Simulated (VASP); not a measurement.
# ScTa3F (Pm-3m) in VASP: a series of runs, part 2 of 2

VASP 6.6.1. Earlier steps stand in the parts before.

**3. Single point, PBE, collinear spin**

This run uses another cell than the first one, of 17.18 Å³/atom.

File INCAR:

```
SYSTEM = ScTa3F
  PREC = Accurate
  ENCUT = 600
  EDIFF = 1E-6
  ISMEAR = 0
  SIGMA = 0.1
  LREAL = .FALSE.
  LASPH = .TRUE.
  NELM = 200
  ALGO = Normal
  ISIF = 2
  LWAVE = .FALSE.
  LCHARG = .FALSE.
  ISPIN = 2
  MAGMOM = 0 1 1 1 0
  LORBIT = 11
  LMAXMIX = 4
  GGA = PE
  NBANDS = 38
  GGA_COMPAT = .FALSE.
```

File KPOINTS:

```
Automatic mesh
0
G
  4 4 4
  0 0 0
```

File POSCAR:

```
ScTa3F
1.0
    4.4126958445      0.0000000000      0.0000000000
    0.0000000000      4.4126958445      0.0000000000
    0.0000000000      0.0000000000      4.4126958445
Sc Ta F
1 3 1
Direct
    0.0000000000      0.0000000000      0.0000000000
    0.5000000000      0.5000000000      0.0000000000
    0.5000000000      0.0000000000      0.5000000000
    0.0000000000      0.5000000000      0.5000000000
    0.5000000000      0.5000000000      0.5000000000
```

Potentials or basis: VASP PAW PBE potentials, release 64 (Sc_sv, Ta_pv, F).

Run with:

```
$ cat potpaw_PBE.64/Sc_sv/POTCAR potpaw_PBE.64/Ta_pv/POTCAR potpaw_PBE.64/F/POTCAR > POTCAR
$ mpirun -np 1 vasp_std > vasp.out
```

OUTCAR:

```text
SYSTEM = ScTa3F
   PREC = Accurate
   ENCUT = 600
   EDIFF = 1E-6
   ISMEAR = 0
   LREAL = .FALSE.
   LASPH = .TRUE.
   NELM = 200
   ISIF = 2
   ISPIN = 2
   LORBIT = 11
   GGA = PE

 ion  position               nearest neighbor table
   1  0.000  0.000  0.000-   2 3.12   3 3.12   4 3.12   3 3.12   4 3.12   2 3.12   4 3.12   4 3.12
                             2 3.12   3 3.12   3 3.12   2 3.12
   2  0.500  0.500  0.000-   5 2.21   5 2.21   4 3.12   1 3.12   3 3.12   4 3.12   3 3.12   1 3.12
                             3 3.12   3 3.12   1 3.12   4 3.12   4 3.12   1 3.12
   3  0.500  0.000  0.500-   5 2.21   5 2.21   4 3.12   1 3.12   1 3.12   2 3.12   2 3.12   4 3.12
                             2 3.12   2 3.12   1 3.12   4 3.12   1 3.12   4 3.12
   4  0.000  0.500  0.500-   5 2.21   5 2.21   3 3.12   1 3.12   1 3.12   2 3.12   1 3.12   3 3.12
                             1 3.12   2 3.12   3 3.12   2 3.12   2 3.12   3 3.12
   5  0.500  0.500  0.500-   2 2.21   3 2.21   4 2.21   2 2.21   3 2.21   4 2.21

  LATTYP: Found a simple cubic cell.
 ALAT       =     4.4126958445

[... 1006 lines left out ...]
  -------------------------------------------------------------------------------------
  Total        0.0380505      0.0380505      0.0380505      0.0000000     -0.0000000      0.0000000
  in kB        0.7095115      0.7095115      0.7095115      0.0000000     -0.0000000      0.0000000
  external PRESSURE =       0.7095115 kB  Pullay stress =       0.0000000 kB

 VOLUME and BASIS-vectors are now :
 -----------------------------------------------------------------------------
  energy-cutoff  :      600.00
  volume of cell :       85.92
      direct lattice vectors                 reciprocal lattice vectors
     4.412695844  0.000000000  0.000000000     0.226618837  0.000000000  0.000000000
     0.000000000  4.412695844  0.000000000     0.000000000  0.226618837  0.000000000
     0.000000000  0.000000000  4.412695844     0.000000000  0.000000000  0.226618837

 POSITION                                       TOTAL-FORCE (eV/Angst)
 -----------------------------------------------------------------------------------
      0.00000      0.00000      0.00000         0.000000      0.000000      0.000000
      2.20635      2.20635      0.00000         0.000000      0.000000      0.000000
      2.20635      0.00000      2.20635         0.000000      0.000000      0.000000
      0.00000      2.20635      2.20635         0.000000      0.000000      0.000000
      2.20635      2.20635      2.20635         0.000000      0.000000      0.000000
 -----------------------------------------------------------------------------------
    total drift:                                0.000000      0.000000      0.000000

  FREE ENERGIE OF THE ION-ELECTRON SYSTEM (eV)
  ---------------------------------------------------
  free  energy   TOTEN  =       -43.0822258305 eV

  energy  without entropy=      -43.0564787650  energy(sigma->0) =      -43.06935230

 total charge

# of ion       s       p       d       tot
------------------------------------------
    1        2.236   6.180   1.031   9.447
    2        0.337   6.111   2.318   8.766
    3        0.337   6.111   2.318   8.766
    4        0.337   6.111   2.318   8.766
    5        1.738   4.410   0.000   6.148
--------------------------------------------------
tot          4.985  28.921   7.986  41.893

 magnetization (x)

# of ion       s       p       d       tot
------------------------------------------
    1        0.000   0.000   0.000   0.000
    2        0.000   0.000   0.000   0.000
    3        0.000   0.000   0.000   0.000
    4        0.000   0.000   0.000   0.000
    5        0.000   0.000   0.000   0.000
--------------------------------------------------
tot          0.000   0.000   0.000   0.001
```

stdout:

```text
POSCAR found type information on POSCAR ScTaF
 POSCAR found :  3 types and       5 ions
 scaLAPACK will be used
 LDA part: xc-table for (Slater+PW92), standard interpolation
 POSCAR, INCAR and KPOINTS ok, starting setup
 FFT: planning ... GRIDC
 FFT: planning ... GRID_SOFT
 FFT: planning ... GRID
 WAVECAR not read
 entering main loop
```

Run time: 65 s. Hardware: 1 thread of Intel Xeon (Emerald Rapids), shared host; peak memory 0.27 GiB.

What came out:

| Item | Value |
| --- | --- |
| Free energy | -43.0822 eV |
| Pressure | 0.1 GPa |
| Net moment | 0.00 μB per cell |
| Valence electrons inside the program's atomic spheres | Sc 9.45; Ta 8.77; F 6.15 |
